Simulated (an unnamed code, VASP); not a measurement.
# MgF2: VASP beside the unnamed code

POSCAR

```
MgF2
1.0
    4.5757958346      0.0000000000      0.0000000000
    0.0000000000      4.5757958346      0.0000000000
    0.0000000000      0.0000000000      3.0661825749
Mg F
2 4
Direct
    0.0000000000      0.0000000000      0.0000000000
    0.5000000000      0.5000000000      0.5000000000
    0.3031370265      0.3031370265      0.0000000000
    0.1968629735      0.8031370265      0.5000000000
    0.8031370265      0.1968629735      0.5000000000
    0.6968629735      0.6968629735      0.0000000000
```

INCAR.step1

```
SYSTEM = MgF2
  PREC = Accurate
  ENCUT = 660
  ISMEAR = 0
  SIGMA = 0.01
  LREAL = .False.
  LASPH = .True.
  NELM = 120
  NBANDS = 25
  GGA = PE
  ALGO = Normal
  EDIFF = 1E-5
  LWAVE = .True.
  LCHARG = .False.
  GGA_COMPAT = .False.
```

INCAR.step2

```
SYSTEM = MgF2
  PREC = Accurate
  ENCUT = 660
  EDIFF = 1E-6
  ISMEAR = 0
  SIGMA = 0.01
  LREAL = .False.
  LASPH = .True.
  NELM = 120
  ALGO = Normal
  ISIF = 2
  LWAVE = .False.
  LCHARG = .False.
  METAGGA = R2SCAN
  LMIXTAU = .True.
  NBANDS = 25
  ISTART = 1
  GGA_COMPAT = .False.
```

Contents of KPOINTS:

```
Automatic mesh
0
Gamma
  6 6 8
  0 0 0
```

Input for the unnamed code:

```yaml
crystal:
  lattice:
    - [4.5757958346, 0.0, 0.0]
    - [0.0, 4.5757958346, 0.0]
    - [0.0, 0.0, 3.0661825749]
  atoms:
    - { symbol: Mg, position: [0.0, 0.0, 0.0] }
    - { symbol: Mg, position: [0.5, 0.5, 0.5] }
    - { symbol: F, position: [0.3031370265, 0.3031370265, 0.0] }
    - { symbol: F, position: [0.1968629735, 0.8031370265, 0.5] }
    - { symbol: F, position: [0.8031370265, 0.1968629735, 0.5] }
    - { symbol: F, position: [0.6968629735, 0.6968629735, 0.0] }
kpoints:
  mp_grid: { grid: [6, 6, 8] }
  band_path:
    path:
      - [0.0, 0.0, 0.0]
      - [0.0, 0.5, 0.0]
      - [0.5, 0.5, 0.0]
      - [0.0, 0.0, 0.5]
      - [0.0, 0.5, 0.5]
      - [0.5, 0.5, 0.5]
    npoints: 1
hamiltonian:
  xc: r2scan
scf:
  occupations: { method: fixed }
  n_extra_bands: 5
output:
  forces: true
  stress: true
  eigenvalues: true
```

Change from the starting cell: epitaxial_xy strain -1.0%.

Alike in both runs: task single point; functional r2SCAN; k mesh 6 × 6 × 8; no spin polarisation.

```csv
,VASP,unnamed code
version,VASP 6.6.1,unnamed code
potentials or method,"VASP PAW PBE potentials, release 64 (Mg, F)","plane waves, PAW"
plane-wave cutoff (eV),660,500
occupations,"gaussian, width 0.01 eV",fixed
valence electrons in the cell,32,48
```

The unnamed code gave:

* gap on the k mesh at the Fermi level (eV): 8.14
* pressure (GPa): 1.4
* traceless stress, the component that is largest in VASP (GPa): -1.37
* rms of the force components (eV/Å): 0.000

Task: Which values does VASP return?

Result: gap on the k mesh at the Fermi level (eV): 8.11; pressure (GPa): -0.1; traceless stress, the component that is largest in VASP (GPa): -1.49; rms of the force components (eV/Å): 0.003.

VASP's potentials were made for PBE, not for r2SCAN. Atom by atom the forces differ by 0.004 eV/Å (rms over components). VASP's potentials hold 32 valence electrons a cell and the unnamed code's 48, so a difference there can come from the potentials and not from the codes.

How long it took:

- unnamed code: 5.1 s of wall time on 2 threads of an AMD EPYC 7R13 (Zen 3), started by `dft run input.yaml --threads 2 --pin off --max-ram 29491MiB --backend cpu --events-out ev --progress --plain --runs-dir out`.

Each time is that of a single run on a shared host, so it is rough. A time includes anything else that the run computed. The unnamed code was a development build.
